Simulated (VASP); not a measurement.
Input of a VASP 6.6.1 run:

The input INCAR:

```
PREC     = Accurate       # precision mode
ENCUT    = 520            # plane-wave cutoff, eV
EDIFF    = 1E-7           # SCF threshold, eV
ISMEAR   = 1              # smearing method
SIGMA    = 0.01           # smearing width, eV
LREAL    = False          # projectors in reciprocal space
LASPH    = True           # aspherical terms in the spheres
NELM     = 150            # most SCF steps
ALGO     = Normal         # electronic algorithm
ISIF     = 2              # what is computed and relaxed
LWAVE    = False          # write WAVECAR
LCHARG   = True           # write CHGCAR
LNONCOLLINEAR= True           # non-collinear magnetism
MAGMOM   = 0 0 0          # initial moments
LORBIT   = 11             # projections on sites
LSORBIT  = True           # spin-orbit coupling
GGA_COMPAT= False        
LORBMOM  = True         
GGA      = PE             # functional
LVHAR    = True         
NBANDS   = 25             # bands
```

Contents of KPOINTS:

```
regular mesh
0
Gamma
  8 8 8
```

Contents of POSCAR:

```
Ge
1.0
   -0.0282083000      2.1019966500      2.1134578200
    2.0716247400     -0.0325513900      2.1178009100
    2.0429605600      2.0776755600     -0.0038872100
Ge
1
Direct
    0.0000000000      0.0000000000      0.0000000000
```

Potentials or basis: VASP PAW PBE potentials, release 64 (Ge_d).

The run is started by

```sh
$ cat potpaw_PBE.64/Ge_d/POTCAR > POTCAR
$ mpirun -np 1 vasp_ncl > vasp.out
```

Question: Estimate the net moment.

Answer: 0.00 μB per cell.

Question: Predict the pressure.

Answer: 4.3 GPa.

Moments on the atoms (μB; x, y, z):
```
Ge  0.00 0.00 0.00
```

Caveat: the cell stands under pressure.

Time and hardware: the PBE single point with spin-orbit coupling behind this needed 80 s (wall time) on one MPI rank of Intel Xeon 6975P-C (Granite Rapids). The host was shared with other jobs.
